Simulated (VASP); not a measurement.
# HfSiO4 (I4_1/amd) in VASP: single point with PBE

Aim: the single point of HfSiO4 with PBE.

Program: VASP 6.6.1. These are calculated values, not measurements. Logs are shortened: lines on timing, memory, paths and dates and some standing lists are left out, and cuts for length are marked.

## (1) The cell of the first run

It takes space group I4_1/amd (No. 141, tetragonal). The conventional cell has a = 6.645 Å, b = 6.645 Å, c = 6.015 Å, α = 90.00°, β = 90.00°, γ = 90.00°. Within 2.8 Å of Hf (site symmetry -4m2) lie 8 O at 2.14 to 2.28 Å. Si (site symmetry -4m2) has 4 O at 1.64 Å within 2.2 Å. O (site symmetry m) has 1 Si at 1.64 Å and 2 Hf at 2.14 to 2.28 Å within 2.3 Å.

## (2) Single point, PBE

The input, INCAR:

```
PREC = Accurate
ENCUT = 600
EDIFF = 1E-6
ISMEAR = 0
SIGMA = 0.02
LREAL = False
LASPH = True
NELM = 120
ALGO = Normal
ISIF = 2
LWAVE = False
LCHARG = False
GGA = PE
NBANDS = 50
GGA_COMPAT = False
```

The input, KPOINTS:

```
Automatic mesh
0
Gamma
  6 6 6
```

The input, POSCAR:

```
HfSiO4
1.0
   -3.3224525186      3.3224525186      3.0074739813
    3.3224525186     -3.3224525186      3.0074739813
    3.3224525186      3.3224525186     -3.0074739813
Hf Si O
2 2 8
Direct
    0.0000000000      0.0000000000      0.0000000000
    0.7500000000      0.2500000000      0.5000000000
    0.2500000000      0.7500000000      0.5000000000
    0.5000000000      0.5000000000      0.0000000000
    0.1347298303      0.3189388947      0.8157909356
    0.0689388947      0.7531479591      0.6842090644
    0.0689388947      0.3847298303      0.3157909356
    0.5031479591      0.3189388947      0.1842090644
    0.6810611053      0.4968520409      0.8157909356
    0.6152701697      0.9310611053      0.6842090644
    0.2468520409      0.9310611053      0.3157909356
    0.6810611053      0.8652701697      0.1842090644
```

Potentials or basis: VASP PAW PBE potentials, release 64 (Hf_pv, Si, O).

Command:

```console
> cat potpaw_PBE.64/Hf_pv/POTCAR potpaw_PBE.64/Si/POTCAR potpaw_PBE.64/O/POTCAR > POTCAR
> mpirun -np 1 vasp_std > vasp.out
```

OUTCAR:

```text
PREC = Accurate
   ENCUT = 600
   EDIFF = 1E-6
   ISMEAR = 0
   LREAL = False
   LASPH = True
   NELM = 120
   ISIF = 2
   GGA = PE

 ion  position               nearest neighbor table
   1  0.000  0.000  0.000-   6 2.14  11 2.14  10 2.14   7 2.14   8 2.28   9 2.28  12 2.28   5 2.28
                             4 3.01   4 3.01   2 3.65   2 3.65   2 3.65   2 3.65
   2  0.750  0.250  0.500-   8 2.14   9 2.14   5 2.14  12 2.14   6 2.28  11 2.28   7 2.28  10 2.28
                             3 3.01   3 3.01   1 3.65   1 3.65   1 3.65   1 3.65
   3  0.250  0.750  0.500-   7 1.64  10 1.64   6 1.64  11 1.64   2 3.01   2 3.01
   4  0.500  0.500  0.000-   5 1.64  12 1.64   9 1.64   8 1.64   1 3.01   1 3.01
   5  0.135  0.319  0.816-   4 1.64   2 2.14   1 2.28
   6  0.069  0.753  0.684-   3 1.64   1 2.14   2 2.28
   7  0.069  0.385  0.316-   3 1.64   1 2.14   2 2.28
   8  0.503  0.319  0.184-   4 1.64   2 2.14   1 2.28
   9  0.681  0.497  0.816-   4 1.64   2 2.14   1 2.28
  10  0.615  0.931  0.684-   3 1.64   1 2.14   2 2.28
  11  0.247  0.931  0.316-   3 1.64   1 2.14   2 2.28
  12  0.681  0.865  0.184-   4 1.64   2 2.14   1 2.28

  LATTYP: Found a body centered tetragonal cell.
 ALAT       =     6.6449050372
 C/A-ratio  =     0.9051969786

  Lattice vectors:

 A1 = (  -3.3224525186,   3.3224525186,   3.0074739813)
 A2 = (   3.3224525186,  -3.3224525186,   3.0074739813)
 A3 = (   3.3224525186,   3.3224525186,  -3.0074739813)

Analysis of symmetry for initial positions (statically):
=====================================================================
 Subroutine PRICEL returns:
 Original cell was already a primitive cell.

 Routine SETGRP: Setting up the symmetry group for a
 body centered tetragonal supercell.

 Subroutine GETGRP returns: Found 16 space group operations
 (whereof  8 operations were pure point group operations)
 out of a pool of 16 trial point group operations.

The static configuration has the point symmetry D_2d.
 The point group associated with its full space group is D_4h.

Analysis of symmetry for dynamics (positions and initial velocities):
=====================================================================
 Subroutine PRICEL returns:
 Original cell was already a primitive cell.

 Routine SETGRP: Setting up the symmetry group for a
 body centered tetragonal supercell.

 Subroutine GETGRP returns: Found 16 space group operations
 (whereof  8 operations were pure point group operations)
 out of a pool of 16 trial point group operations.

The dynamic configuration has the point symmetry D_2d.
 The point group associated with its full space group is D_4h.

 Subroutine INISYM returns: Found 16 space group operations
 (whereof  8 operations are pure point group operations),
 and found     1 'primitive' translations

----------------------------------------------------------------------------------------

                                     Primitive cell

  volume of cell :     132.7943

  direct lattice vectors                    reciprocal lattice vectors
    -3.322452519  3.322452519  3.007473981     0.000000000  0.150491240  0.166252477
     3.322452519 -3.322452519  3.007473981     0.150491240  0.000000000  0.166252477
     3.322452519  3.322452519 -3.007473981     0.150491240  0.150491240  0.000000000

  length of vectors
     5.578734733  5.578734733  5.578734733     0.224248745  0.224248745  0.212826753

  position of ions in fractional coordinates (direct lattice)
     0.000000000  0.000000000  0.000000000
     0.750000000  0.250000000  0.500000000
     0.250000000  0.750000000  0.500000000
     0.500000000  0.500000000  0.000000000
     0.134729830  0.318938895  0.815790936
     0.068938895  0.753147959  0.684209064
     0.068938895  0.384729830  0.315790936
     0.503147959  0.318938895  0.184209064
     0.681061105  0.496852041  0.815790936
     0.615270170  0.931061105  0.684209064
     0.246852041  0.931061105  0.315790936
     0.681061105  0.865270170  0.184209064

  ion indices of the primitive-cell ions
   primitive index   ion index
                 1           1
                 2           2
                 3           3
                 4           4
                 5           5
                 6           6
                 7           7
                 8           8
                 9           9
                10          10
                11          11
                12          12

----------------------------------------------------------------------------------------

 KPOINTS: Automatic mesh

Automatic generation of k-mesh.
 Grid dimensions read from file:
 generate k-points for:    6    6    6

 Generating k-lattice:

  Cartesian coordinates                     Fractional coordinates (reciprocal lattice)
     0.000000000  0.025081873  0.027708746     0.166666667  0.000000000  0.000000000
     0.025081873  0.000000000  0.027708746     0.000000000  0.166666667  0.000000000
     0.025081873  0.025081873  0.000000000     0.000000000  0.000000000  0.166666667

  Length of vectors
     0.037374791  0.037374791  0.035471125

  Shift w.r.t. Gamma in fractional coordinates (k-lattice)
     0.000000000  0.000000000  0.000000000

 Subroutine IBZKPT returns following result:
 ===========================================

 Found     30 irreducible k-points:

 Following reciprocal coordinates:
            Coordinates               Weight
  0.000000  0.000000  0.000000      1.000000
  0.166667 -0.000000  0.000000      8.000000
  0.333333 -0.000000  0.000000      8.000000
  0.500000  0.000000  0.000000      4.000000
  0.166667  0.166667  0.000000      8.000000
  0.333333  0.166667 -0.000000     16.000000
[... 16 lines left out ...]
 -0.333333 -0.333333  0.166667      8.000000
 -0.166667 -0.333333  0.166667      8.000000
 [... further k-points ...]
   k-points           NKPTS =     30   k-points in BZ     NKDIM =     30   number of bands    NBANDS=     50
   number of dos      NEDOS =    301   number of ions     NIONS =     12
   total plane-waves  NPLWV = 110592
   dimension x,y,z NGX =    48 NGY =   48 NGZ =   48
   dimension x,y,z NGXF=    96 NGYF=   96 NGZF=   96
   ions per type =               2   2   8
   NGX,Y,Z   is equivalent  to a cutoff of  14.30, 14.30, 14.30 a.u.
   NGXF,Y,Z  is equivalent  to a cutoff of  28.61, 28.61, 28.61 a.u.
 SYSTEM =  unknown system
   PREC   = accura    normal or accurate (medium, high low for compatibility)
   ISTART =      0    job   : 0-new  1-cont  2-samecut
   ICHARG =      2    charge: 1-file 2-atom 10-const
   ISPIN  =      1    spin polarized calculation?
   LNONCOLLINEAR =      F non collinear calculations
   LSORBIT =      F    spin-orbit coupling
   LASPH  =      T    aspherical Exc in radial PAW
   ENCUT  =  600.0 eV  44.10 Ry    6.64 a.u.  11.14 11.14 11.14*2*pi/ulx,y,z
   NELM   =    120;   NELMIN=  2; NELMDL= -5     # of ELM steps
   EDIFF  = 0.1E-05   stopping-criterion for ELM
   LREAL  =      F    real-space projection
   EDIFFG = 0.1E-04   stopping-criterion for IOM
   NSW    =      0    number of steps for IOM
   IBRION =     -1    ionic relax: 0-MD 1-quasi-New 2-CG
   NFREE  =      0    steps in history (QN), initial steepest desc. (CG)
   ISIF   =      2    stress and relaxation
   ISYM   =      2    0-nonsym 1-usesym 2-fastsym
   POTIM  = 0.5000    time-step for ionic-motion
   TEBEG  =    0.0;   TEEND  =   0.0 temperature during run
   PSTRESS=    0.0 pullay stress
   NELECT =      76.0000    total number of electrons
   NUPDOWN=      -1.0000    fix difference up-down
   EMIN   =  10.00;   EMAX   =-10.00  energy-range for DOS
   EFERMI =   0.00;   METHOD = LEGACY
   ISMEAR =     0;   SIGMA  =   0.02  broadening in eV -4-tet -1-fermi 0-gaus
   EFERMI_NEDOS =   21; number of points for ismear=-14 and -15
   IALGO  =     38    algorithm
   IMIX   =      4    mixing-type and parameters
     AMIX     =   0.40;   BMIX     =  1.00
     AMIX_MAG =   1.60;   BMIX_MAG =  1.00
  volume/ion in A,a.u.               =      11.07        74.68
  Fermi-wavevector in a.u.,A,eV,Ry     =   1.359209  2.568532 25.136068  1.847449
  Thomas-Fermi vector in A             =   2.485976
   LORBIT       =      0    0 simple, 1 ext, 2 COOP (PROOUT), +10 PAW based schemes
   GGA     = PE    functional components
   LHFCALC =     F    Hartree Fock is set to
   AEXX    =    0.0000 exact exchange contribution
   IVDW    =     0    specifies the selected vdW correction
   LEPSILON=     F    determine dielectric tensor
   LRPA    =     F    only Hartree local field effects (RPA)
 non-spin polarized calculation
 Gauss-broadening in eV      SIGMA  =   0.02
  energy-cutoff  :      600.00
  volume of cell :      132.79
 maximum number of plane-waves:      4460
 NGX is ok and might be reduce to    48
   NGX = 23   NGY = 23   NGZ = 23

 number of electron      76.0000007 magnetization

 Free energy of the ion-electron system (eV)
  ---------------------------------------------------
  ext. energy  EPLUGINS =         0.00000000
  ---------------------------------------------------
  free energy    TOTEN  =      -108.68422639 eV

  energy without entropy =     -108.68422639  energy(sigma->0) =     -108.68422639

 E-fermi :   3.1485     XC(G=0): -10.9394

 val. band max:        3.0538186139   @ k =   0.0000   0.0000   0.0000
 cond. band min:       8.3258539113   @ k =   0.3333   0.3333   0.1667
 fundamental gap:      5.2720352974
 Fermi energy:         3.1484720100

 k-point     1 :       0.0000    0.0000    0.0000
  band No.  band energies     occupation
      1     -26.4105      2.00000
      2     -26.4105      2.00000
      3     -26.3503      2.00000
      4     -26.3413      2.00000
      5     -26.2556      2.00000
      6     -26.2556      2.00000
[... 42 lines left out ...]
     49      12.0400      0.00000
     50      12.6415      0.00000
[... 1217 lines left out ...]
     49      11.6107      0.00000
     50      12.5844      0.00000

 [... further k-points ...]

------------------------ aborting loop because EDIFF is reached ----------------------------------------

  FORCE on cell =-STRESS in cart. coord.  units (eV):
  Direction    XX          YY          ZZ          XY          YZ          ZX
  --------------------------------------------------------------------------------------
  -------------------------------------------------------------------------------------
  Total       -1.6196027     -1.6196027     -1.3964518      0.0000000      0.0000000      0.0000000
  in kB      -19.5406782    -19.5406782    -16.8483396      0.0000000      0.0000000      0.0000000
  external PRESSURE =     -18.6432320 kB  Pullay stress =       0.0000000 kB

 VOLUME and BASIS-vectors are now :
 -----------------------------------------------------------------------------
  energy-cutoff  :      600.00
  volume of cell :      132.79
      direct lattice vectors                 reciprocal lattice vectors
    -3.322452519  3.322452519  3.007473981     0.000000000  0.150491240  0.166252477
     3.322452519 -3.322452519  3.007473981     0.150491240  0.000000000  0.166252477
     3.322452519  3.322452519 -3.007473981     0.150491240  0.150491240  0.000000000

 POSITION                                       TOTAL-FORCE (eV/Angst)
 -----------------------------------------------------------------------------------
      0.00000      0.00000      0.00000         0.000000      0.000000     -0.000000
      0.00000      3.32245      1.50374         0.000000      0.000000     -0.000000
      3.32245      0.00000      1.50374         0.000000      0.000000     -0.000000
      0.00000      0.00000      3.00747         0.000000      0.000000     -0.000000
      3.32245      2.09840     -1.08907         0.000000     -0.122727     -0.130664
      4.54650      0.00000      0.41466         0.122727      0.000000     -0.130664
      2.09840     -0.00000      0.41466        -0.122727      0.000000     -0.130664
      0.00000      1.22405      1.91840         0.000000      0.122727     -0.130664
      2.09840      3.32245      1.08907        -0.122727      0.000000      0.130664
      3.32245      1.22405      2.59281        -0.000000      0.122727      0.130664
      3.32245     -1.22405      2.59281         0.000000     -0.122727      0.130664
      1.22405      0.00000      4.09655         0.122727      0.000000      0.130664
 -----------------------------------------------------------------------------------
    total drift:                                0.000000      0.000000     -0.000000

  FREE ENERGIE OF THE ION-ELECTRON SYSTEM (eV)
  ---------------------------------------------------
  free  energy   TOTEN  =      -108.6842263883 eV

  energy  without entropy=     -108.6842263883  energy(sigma->0) =     -108.68422639
```

Wall time 11 min (1 thread of Oxide Virtual Turin-like, shared host); peak memory 0.4 GiB.

What came out:

```
Free energy            : -108.6842 eV
Pressure               : -1.9 GPa
Largest force          : 0.179 eV/Å
Band gap on the k mesh : 5.27 eV (least direct gap 5.60 eV)
```

Forces in eV/Å, atoms in the order of the input:
```
Hf   0.000  0.000  0.000
Hf   0.000  0.000  0.000
Si   0.000  0.000  0.000
Si   0.000  0.000  0.000
O    0.000 -0.123 -0.131
O    0.123  0.000 -0.131
O   -0.123  0.000 -0.131
O    0.000  0.123 -0.131
O   -0.123  0.000  0.131
O    0.000  0.123  0.131
O    0.000 -0.123  0.131
O    0.123  0.000  0.131
```

Stress tensor (GPa, compression positive):
```
-1.95  0.00  0.00
 0.00 -1.95  0.00
 0.00  0.00 -1.68
```

Caveat: spin-orbit coupling is left out, which moves the levels of the heavy elements. A k mesh can miss the band edges.
